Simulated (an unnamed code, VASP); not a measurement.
## One calculation of WS2, two programs

```
S W
1.0
     3.15974    0.00000    0.00000
    -1.57987    2.79114    0.00000
     0.00000    0.00000   32.29053
S W
2 1
Direct
  0.33368 0.66737 0.45155
  0.33368 0.66737 0.54845
  0.66597 0.33194 0.50000
```

Change from the starting cell: strain along y +0.020, atoms relaxed.

Alike in both runs: functional PBE; dispersion D3(BJ); k mesh 12 × 12 × 1; occupations gaussian, width 0.02 eV; no spin polarisation.

The unnamed code relaxed the structure, and its values are those at the end. VASP's run is a single point on that final structure, the one shown.

|  | VASP | unnamed code |
| --- | --- | --- |
| version | VASP 6.6.1 | unnamed code |
| potentials or method | VASP PAW PBE potentials, release 64 (S, W_sv) | scalar-relativistic, plane waves, PAW |
| plane-wave cutoff (eV) | 520 | 420 |
| valence electrons in the cell | 26 | 26 |

VASP gave:

```
gap on the k mesh at the Fermi level (eV) : 1.78
least direct gap on the mesh (eV)         : 1.78
rms of the force components (eV/Å)        : 0.003
```

Which values does the unnamed code return?

gap on the k mesh at the Fermi level (eV): 1.78; least direct gap on the mesh (eV): 1.78; rms of the force components (eV/Å): 0.002.

The unnamed code's warnings: stress scf threshold loose, structure snapped to symmetry.

Spin-orbit coupling is off throughout.

Time and hardware:

- unnamed code: 62 s of wall time on 1 thread of an AMD EPYC 7R43 (Zen 3), started by `dft run input.yaml --threads 1 --pin off --max-ram 2560MiB --backend cpu --events-out ev --progress --plain --runs-dir out`.

Each time is that of a single run on a host shared with other jobs, which can slow it. The unnamed code's time covers its whole relaxation, of 4 steps. The unnamed code was a development build. These times show the scale of the cost.
